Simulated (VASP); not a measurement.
A run of VASP 6.6.1 is set up as follows.

The input POSCAR:

```
GaN
1.0
   -2.2489367689     -2.2489367689      0.0000000000
    2.2489367689     -2.2489367689      0.0000000000
    0.0000000000      0.0000000000     10.9957470756
Ga N
4 4
Direct
    0.5000000000      0.5000000000      0.1533959053
    0.0000000000      0.0000000000      0.3579237789
    0.5000000000      0.5000000000      0.5624516526
    0.0000000000      0.0000000000      0.7669795263
    0.5000000000      0.0000000000      0.2556598421
    0.0000000000      0.5000000000      0.4601877158
    0.5000000000      0.0000000000      0.6647155895
    0.0000000000      0.5000000000      0.0511319684
```

The input INCAR.step1:

```
SYSTEM = GaN
ALGO     = Normal         ! electronic algorithm
EDIFF    = 1E-4           ! SCF threshold, eV
ENCUT    = 520            ! plane-wave cutoff, eV
GGA      = PE             ! functional
ISMEAR   = 0              ! smearing method
LASPH    = .TRUE.         ! aspherical terms in the spheres
LCHARG   = .FALSE.        ! write CHGCAR
LREAL    = .FALSE.        ! projectors in reciprocal space
LWAVE    = .TRUE.         ! write WAVECAR
NBANDS   = 46             ! bands
NELM     = 80             ! most SCF steps
PREC     = Accurate       ! precision mode
SIGMA    = 0.05           ! smearing width, eV
```

Contents of INCAR.step2:

```
SYSTEM = GaN
ALGO     = Normal         ! electronic algorithm
EDIFF    = 1E-6           ! SCF threshold, eV
ENCUT    = 520            ! plane-wave cutoff, eV
ISIF     = 2              ! what is computed and relaxed
ISMEAR   = 0              ! smearing method
ISTART   = 1            
LASPH    = .TRUE.         ! aspherical terms in the spheres
LCHARG   = .FALSE.        ! write CHGCAR
LMIXTAU  = .TRUE.       
LREAL    = .FALSE.        ! projectors in reciprocal space
LWAVE    = .FALSE.        ! write WAVECAR
METAGGA  = R2SCAN         ! meta-GGA
NBANDS   = 46             ! bands
NELM     = 80             ! most SCF steps
PREC     = Accurate       ! precision mode
SIGMA    = 0.05           ! smearing width, eV
```

KPOINTS

```
k-points
0
G
  8 8 3
  0 0 0
```

Potentials or basis: VASP PAW PBE potentials, release 64 (Ga_d, N).

Launch:

```sh
$ cat potpaw_PBE.64/Ga_d/POTCAR potpaw_PBE.64/N/POTCAR > POTCAR
$ cp INCAR.step1 INCAR
$ mpirun -np 1 vasp_std > vasp.out
$ cp INCAR.step2 INCAR
$ mpirun -np 1 vasp_std > vasp.out
```

(1) Estimate the largest force.

(2) Estimate the pressure.

(3) Predict the band gap on the k mesh.

Results:

(1) 1.953 eV/Å.

(2) -1.3 GPa.

(3) zero (bands 36 and 37 overlap by 0.16 eV).

Caveat: the cell differs from its parent crystal (the distance across one plane changed); semilocal functionals underestimate gaps, so a narrow gap can read as zero; the PAW data sets were made with another functional, which shifts forces and pressure a little.

Cost: the r2SCAN single point behind this (8 atoms in its input) needed 16 min of wall time on one MPI rank of Intel Xeon 8259CL. The host was shared with other jobs.
